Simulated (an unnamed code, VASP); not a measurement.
**One calculation of CsCl, two programs**

INCAR

```
SYSTEM = CsCl
PREC     = Accurate       ! precision mode
ENCUT    = 500            ! plane-wave cutoff, eV
EDIFF    = 1E-6           ! SCF threshold, eV
ISMEAR   = 0              ! smearing method
SIGMA    = 0.1            ! smearing width, eV
LREAL    = .False.        ! projectors in reciprocal space
LASPH    = .True.         ! aspherical terms in the spheres
NELM     = 120            ! most SCF steps
ALGO     = Normal         ! electronic algorithm
ISIF     = 2              ! what is computed and relaxed
LWAVE    = .False.        ! write WAVECAR
LCHARG   = .False.        ! write CHGCAR
GGA      = PS             ! functional
NBANDS   = 15             ! bands
GGA_COMPAT= .False.
```

KPOINTS

```
Automatic mesh
0
Gamma
  4 4 4
  0 0 0
```

POSCAR

```
CsCl
1.0
    0.0000000000      3.4705239852      3.4705239852
    3.4705239852      0.0000000000      3.4705239852
    3.4705239852      3.4705239852      0.0000000000
Cs Cl
1 1
Direct
    0.0000000000      0.0000000000      0.0000000000
    0.5000000000      0.5000000000      0.5000000000
```

Input for the unnamed code:

```yaml
crystal:
  lattice:
    - [0.0, 3.4705239852, 3.4705239852]
    - [3.4705239852, 0.0, 3.4705239852]
    - [3.4705239852, 3.4705239852, 0.0]
  atoms:
    - { symbol: Cs, position: [0.0, 0.0, 0.0] }
    - { symbol: Cl, position: [0.5, 0.5, 0.5] }
basis:
  ecutwfc: 420
kpoints:
  mp_grid: { grid: [4, 4, 4] }
hamiltonian:
  xc: pbesol
scf:
  occupations: { method: gaussian, width: 0.1 }
output:
  forces: true
  stress: true
  eigenvalues: true
```

Alike in both runs: task single point; functional PBEsol; k mesh 4 × 4 × 4; occupations gaussian, width 0.1 eV; no spin polarisation.

```csv
,VASP,unnamed code
version,VASP 6.6.1,unnamed code
potentials or method,"VASP PAW PBE potentials, release 64 (Cs_sv, Cl), cutoff 500 eV","scalar-relativistic, plane waves, PAW"
valence electrons in the cell,16,16
```

|  | VASP | unnamed code | unnamed code less VASP |
| --- | --- | --- | --- |
| gap on the k mesh at the Fermi level (eV) | 4.85 | 4.85 | +0.007 |
| least direct gap on the mesh (eV) | 4.88 | 4.89 | +0.014 |
| pressure (GPa) | -0.2 | -0.3 | -0.02 |

VASP's potentials were made for PBE, not for PBEsol. With one functional, cell and mesh, what is left measures potentials, basis and numerics.

Neither program's run includes spin-orbit coupling.

Time and hardware:

- unnamed code: 2.5 s of wall time on 1 thread (processor not recorded), started by `dft run input.yaml --threads 1 --pin off --max-ram 1331MiB --backend cpu --events-out ev --progress --plain --runs-dir out`.

Each run was timed once on a shared host, so it is rough. A time includes anything else that the run computed. The unnamed code was a development build.
